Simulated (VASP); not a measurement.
# Co in VASP: single point with PBE

Aim: the single point of Co with PBE.

Program: VASP 6.6.1. These are calculated values, not measurements. Logs are shortened: lines on timing, memory, paths and dates and some standing lists are left out, and cuts for length are marked.

## 1. The cell of the first run

The cell holds a wire or tube with vacuum around it, 6 atoms: a = 12.700 Å, b = 12.900 Å, c = 3.816 Å, α = 90.00°, β = 90.00°, γ = 90.00°.

## 2. Single point, PBE, collinear spin, ferromagnetic start

INCAR reads:

```
SYSTEM = Co
ALGO     = Normal         ! electronic algorithm
EDIFF    = 1E-6           ! SCF threshold, eV
ENCUT    = 520            ! plane-wave cutoff, eV
GGA      = PE             ! functional
GGA_COMPAT= .FALSE.      
ISIF     = 2              ! what is computed and relaxed
ISMEAR   = -4             ! smearing method
ISPIN    = 2              ! spin polarisation
LASPH    = .TRUE.         ! aspherical terms in the spheres
LCHARG   = .FALSE.        ! write CHGCAR
LMAXMIX  = 4              ! l up to which the mixer works
LORBIT   = 11             ! projections on sites
LREAL    = .FALSE.        ! projectors in reciprocal space
LWAVE    = .FALSE.        ! write WAVECAR
MAGMOM   = 1.86 1.86 1.86 1.86 1.86 1.86 ! initial moments
NBANDS   = 40             ! bands
NELM     = 200            ! most SCF steps
PREC     = Accurate       ! precision mode
SIGMA    = 0.05           ! smearing width, eV
```

KPOINTS reads:

```
k-points
0
G
  1 1 8
  0 0 0
```

POSCAR reads:

```
Co
1.0
   12.7000000000      0.0000000000      0.0000000000
    0.0000000000     12.9000000000      0.0000000000
    0.0000000000      0.0000000000      3.8160499033
Co
6
Direct
    0.4538504045      0.3721153819      0.2500000000
    0.3644221621      0.5248373999      0.2500000000
    0.5505606928      0.5287018142      0.2500000000
    0.4494393072      0.4712981858      0.7500000000
    0.6355778379      0.4751626001      0.7500000000
    0.5461495955      0.6278846181      0.7500000000
```

Potentials or basis: VASP PAW PBE potentials, release 64 (Co).

Command:

```sh
$ cat potpaw_PBE.64/Co/POTCAR > POTCAR
$ mpirun -np 1 vasp_std > vasp.out
```

OUTCAR:

```text
SYSTEM = Co
   EDIFF = 1E-6
   ENCUT = 520
   GGA = PE
   ISIF = 2
   ISMEAR = -4
   ISPIN = 2
   LASPH = .TRUE.
   LORBIT = 11
   LREAL = .FALSE.
   NELM = 200
   PREC = Accurate

 ion  position               nearest neighbor table
   1  0.454  0.372  0.250-   2 2.27   4 2.30   4 2.30   3 2.36
   2  0.364  0.525  0.250-   1 2.27   4 2.30   4 2.30   3 2.36
   3  0.551  0.529  0.250-   6 2.30   6 2.30   5 2.30   5 2.30   1 2.36   2 2.36   4 2.42   4 2.42

   4  0.449  0.471  0.750-   1 2.30   1 2.30   2 2.30   2 2.30   6 2.36   5 2.36   3 2.42   3 2.42

   5  0.636  0.475  0.750-   6 2.27   3 2.30   3 2.30   4 2.36
   6  0.546  0.628  0.750-   5 2.27   3 2.30   3 2.30   4 2.36

  LATTYP: Found a simple orthorhombic cell.
 ALAT       =     3.8160499033
 B/A-ratio  =     3.3280487210
 C/A-ratio  =     3.3804589371

  Lattice vectors:

 A1 = (   0.0000000000,   0.0000000000,   3.8160499033)
 A2 = (  12.7000000000,   0.0000000000,   0.0000000000)
 A3 = (   0.0000000000,  12.9000000000,   0.0000000000)

Analysis of symmetry for initial positions (statically):
=====================================================================
 Subroutine PRICEL returns:
 Original cell was already a primitive cell.

 Routine SETGRP: Setting up the symmetry group for a
 simple orthorhombic supercell.

 Subroutine GETGRP returns: Found  4 space group operations
 (whereof  2 operations were pure point group operations)
 out of a pool of  8 trial point group operations.

The static configuration has the point symmetry S_2 .
 The point group associated with its full space group is C_2h.

Analysis of symmetry for dynamics (positions and initial velocities):
=====================================================================
 Subroutine PRICEL returns:
 Original cell was already a primitive cell.

 Routine SETGRP: Setting up the symmetry group for a
 simple orthorhombic supercell.

 Subroutine GETGRP returns: Found  4 space group operations
 (whereof  2 operations were pure point group operations)
 out of a pool of  8 trial point group operations.

The dynamic configuration has the point symmetry S_2 .
 The point group associated with its full space group is C_2h.

Analysis of structural, dynamic, and magnetic symmetry:
=====================================================================
 Subroutine PRICEL returns:
 Original cell was already a primitive cell.

 Routine SETGRP: Setting up the symmetry group for a
 simple orthorhombic supercell.

 Subroutine GETGRP returns: Found  4 space group operations
 (whereof  2 operations were pure point group operations)
 out of a pool of  8 trial point group operations.

The overall configuration has the point symmetry S_2 .
 The point group associated with its full space group is C_2h.

 Subroutine INISYM returns: Found  4 space group operations
 (whereof  2 operations are pure point group operations),
 and found     1 'primitive' translations

----------------------------------------------------------------------------------------

                                     Primitive cell

  volume of cell :     625.1835

  direct lattice vectors                    reciprocal lattice vectors
    12.700000000  0.000000000  0.000000000     0.078740157  0.000000000  0.000000000
     0.000000000 12.900000000  0.000000000     0.000000000  0.077519380  0.000000000
     0.000000000  0.000000000  3.816049903     0.000000000  0.000000000  0.262051080

  length of vectors
    12.700000000 12.900000000  3.816049903     0.078740157  0.077519380  0.262051080

  position of ions in fractional coordinates (direct lattice)
     0.453850405  0.372115382  0.250000000
     0.364422162  0.524837400  0.250000000
     0.550560693  0.528701814  0.250000000
     0.449439307  0.471298186  0.750000000
     0.635577838  0.475162600  0.750000000
     0.546149595  0.627884618  0.750000000

  ion indices of the primitive-cell ions
   primitive index   ion index
                 1           1
                 2           2
                 3           3
                 4           4
                 5           5
                 6           6
[... 20 lines left out ...]
     0.000000000  0.000000000  0.000000000

 TETIRR: Found     12 inequivalent tetrahedra from       48

 Subroutine IBZKPT returns following result:
 ===========================================

 Found      5 irreducible k-points:

 Following reciprocal coordinates:
            Coordinates               Weight
  0.000000  0.000000  0.000000      1.000000
  0.000000  0.000000  0.125000      2.000000
  0.000000  0.000000  0.250000      2.000000
  0.000000  0.000000  0.375000      2.000000
  0.000000  0.000000  0.500000      1.000000
   k-points           NKPTS =      5   k-points in BZ     NKDIM =      5   number of bands    NBANDS=     40
   number of dos      NEDOS =    301   number of ions     NIONS =      6
   total plane-waves  NPLWV = 258048
   dimension x,y,z NGX =    96 NGY =   96 NGZ =   28
   dimension x,y,z NGXF=   192 NGYF=  192 NGZF=   56
   ions per type =               6
   NGX,Y,Z   is equivalent  to a cutoff of  12.57, 12.37, 12.20 a.u.
   NGXF,Y,Z  is equivalent  to a cutoff of  25.13, 24.74, 24.40 a.u.
 SYSTEM =  Co
   PREC   = accura    normal or accurate (medium, high low for compatibility)
   ISTART =      0    job   : 0-new  1-cont  2-samecut
   ICHARG =      2    charge: 1-file 2-atom 10-const
   ISPIN  =      2    spin polarized calculation?
   LNONCOLLINEAR =      F non collinear calculations
   LSORBIT =      F    spin-orbit coupling
   LASPH  =      T    aspherical Exc in radial PAW
   ENCUT  =  520.0 eV  38.22 Ry    6.18 a.u.  23.61 23.99  7.10*2*pi/ulx,y,z
   NELM   =    200;   NELMIN=  2; NELMDL= -5     # of ELM steps
   EDIFF  = 0.1E-05   stopping-criterion for ELM
   LREAL  =      F    real-space projection
[... 7 lines left out ...]
   TEBEG  =    0.0;   TEEND  =   0.0 temperature during run
   PSTRESS=    0.0 pullay stress
   NELECT =      54.0000    total number of electrons
   NUPDOWN=      -1.0000    fix difference up-down
   EMIN   =  10.00;   EMAX   =-10.00  energy-range for DOS
   EFERMI =   0.00;   METHOD = LEGACY
   ISMEAR =    -4;   SIGMA  =   0.05  broadening in eV -4-tet -1-fermi 0-gaus
   EFERMI_NEDOS =   21; number of points for ismear=-14 and -15
   IALGO  =     38    algorithm
   IMIX   =      4    mixing-type and parameters
     AMIX     =   0.40;   BMIX     =  1.00
     AMIX_MAG =   1.60;   BMIX_MAG =  1.00
  volume/ion in A,a.u.               =     104.20       703.16
  Fermi-wavevector in a.u.,A,eV,Ry     =   0.723664  1.367527  7.125228  0.523689
  Thomas-Fermi vector in A             =   1.813938
   LORBIT       =     11    0 simple, 1 ext, 2 COOP (PROOUT), +10 PAW based schemes
   GGA     = PE    functional components
   LHFCALC =     F    Hartree Fock is set to
   AEXX    =    0.0000 exact exchange contribution
   IVDW    =     0    specifies the selected vdW correction
   LEPSILON=     F    determine dielectric tensor
   LRPA    =     F    only Hartree local field effects (RPA)
 spin polarized calculation
 Fermi weights with tetrahedron method witout Bloechl corrections
  energy-cutoff  :      520.00
  volume of cell :      625.18
 maximum number of plane-waves:     16890
 NGX is ok and might be reduce to    96

 number of electron      54.0000026 magnetization      11.4175617

 Free energy of the ion-electron system (eV)
  ---------------------------------------------------
  ext. energy  EPLUGINS =         0.00000000
  ---------------------------------------------------
  free energy    TOTEN  =       -32.00806519 eV

  energy without entropy =      -32.00806519  energy(sigma->0) =      -32.00806519

 E-fermi :  -2.2800     XC(G=0):  -2.6998

 val. band max:       -2.2649841244   @ k =   0.0000   0.0000   0.0000
 cond. band min:      -2.1921192647   @ k =   0.0000   0.0000   0.2500
 fundamental gap:      0.0728648597
 Fermi energy:        -2.2799963967

 spin component 1

 k-point     1 :       0.0000    0.0000    0.0000
  band No.  band energies     occupation
      1      -8.9304      1.00000
      2      -7.4639      1.00000
      3      -6.3651      1.00000
      4      -6.3216      1.00000
      5      -6.2082      1.00000
      6      -6.0678      1.00000
[... 199 lines left out ...]
     38       0.7977      0.00000
     39       0.9039      0.00000
 Fermi energy:        -2.2799963967

 spin component 2

 k-point     1 :       0.0000    0.0000    0.0000
  band No.  band energies     occupation
      1      -8.7327      1.00000
      2      -6.4581      1.00000
      3      -5.0173      1.00000
      4      -4.9503      1.00000
      5      -4.9284      1.00000
      6      -4.8871      1.00000
[... 199 lines left out ...]
     38       1.3693      0.00000
     39       1.5412      0.00000
 [bands above 39 left out]

------------------------ aborting loop because EDIFF is reached ----------------------------------------

  FORCE on cell =-STRESS in cart. coord.  units (eV):
  Direction    XX          YY          ZZ          XY          YZ          ZX
  --------------------------------------------------------------------------------------
  -------------------------------------------------------------------------------------
  Total       -0.0454157     -0.0383612      0.0404097      0.0050819      0.0000000      0.0000000
  in kB       -0.1163882     -0.0983094      0.1035593      0.0130234      0.0000000      0.0000000
  external PRESSURE =      -0.0370461 kB  Pullay stress =       0.0000000 kB

 VOLUME and BASIS-vectors are now :
 -----------------------------------------------------------------------------
  energy-cutoff  :      520.00
  volume of cell :      625.18
      direct lattice vectors                 reciprocal lattice vectors
    12.700000000  0.000000000  0.000000000     0.078740157  0.000000000  0.000000000
     0.000000000 12.900000000  0.000000000     0.000000000  0.077519380  0.000000000
     0.000000000  0.000000000  3.816049903     0.000000000  0.000000000  0.262051080

 POSITION                                       TOTAL-FORCE (eV/Angst)
 -----------------------------------------------------------------------------------
      5.76390      4.80029      0.95401         0.000132      0.010649      0.000000
      4.62816      6.77040      0.95401         0.012157     -0.006193      0.000000
      6.99212      6.82025      0.95401        -0.006099     -0.003722     -0.000000
      5.70788      6.07975      2.86204         0.006099      0.003722      0.000000
      8.07184      6.12960      2.86204        -0.012157      0.006193      0.000000
      6.93610      8.09971      2.86204        -0.000132     -0.010649      0.000000
 -----------------------------------------------------------------------------------
    total drift:                                0.000000      0.000000      0.000000

  FREE ENERGIE OF THE ION-ELECTRON SYSTEM (eV)
  ---------------------------------------------------
  free  energy   TOTEN  =       -32.0080651869 eV

  energy  without entropy=      -32.0080651869  energy(sigma->0) =      -32.00806519

 total charge

# of ion       s       p       d       tot
------------------------------------------
    1        0.490   0.247   7.270   8.007
    2        0.490   0.247   7.270   8.006
    3        0.529   0.507   7.314   8.349
    4        0.529   0.507   7.314   8.349
    5        0.490   0.247   7.270   8.006
    6        0.490   0.247   7.270   8.007
--------------------------------------------------
tot          3.017   2.002  43.706  48.725

 magnetization (x)

# of ion       s       p       d       tot
------------------------------------------
    1        0.011  -0.007   1.996   2.000
    2        0.011  -0.007   1.997   2.001
    3       -0.020  -0.046   1.644   1.578
    4       -0.020  -0.046   1.644   1.578
    5        0.011  -0.007   1.997   2.001
    6        0.011  -0.007   1.996   2.000
--------------------------------------------------
tot          0.005  -0.120  11.273  11.159
```

It took 9.7 min on 1 thread of Oxide Virtual Turin-like, shared host; peak memory 0.78 GiB.

Results:

```yaml
Free_energy: -32.0081 eV
Largest_force: 0.014 eV/Å
Net_moment: 11.42 μB per cell
Site_moments: Co +2.00, +1.58 (each value once) μB
Valence_electrons_inside_the_program's_atomic_spheres: Co 8.01, 8.35 (each value once)
```

Forces in eV/Å, atoms in the order of the input:
```
Co   0.000  0.011  0.000
Co   0.012 -0.006  0.000
Co  -0.006 -0.004  0.000
Co   0.006  0.004  0.000
Co  -0.012  0.006  0.000
Co   0.000 -0.011  0.000
```

Levels at points of the mesh, in eV from the Fermi level:
Spin up:
| k point | band 29 | band 30 | band 31 | band 32 | band 33 | band 34 | band 35 | band 36 | band 37 | band 38 |
| --- | --- | --- | --- | --- | --- | --- | --- | --- | --- | --- |
| (0.00, 0.00, 0.00) | -1.20 | -1.18 | -1.18 | -1.01 | -0.91 | 0.83 | 0.89 | 1.88 | 3.17 | 3.51 |
| (0.00, 0.00, 0.50) | -1.03 | -1.03 | -0.95 | -0.95 | 0.88 | 0.88 | 1.46 | 1.46 | 3.08 | 3.08 |
Spin down:
| k point | band 19 | band 20 | band 21 | band 22 | band 23 | band 24 |
| --- | --- | --- | --- | --- | --- | --- |
| (0.00, 0.00, 0.00) | -0.19 | -0.14 | 0.01 | 0.18 | 0.21 | 0.22 |
| (0.00, 0.00, 0.50) | -0.22 | -0.22 | -0.12 | -0.12 | 0.26 | 0.26 |

Caveat: tetrahedron occupations give inexact forces and stress in metals.
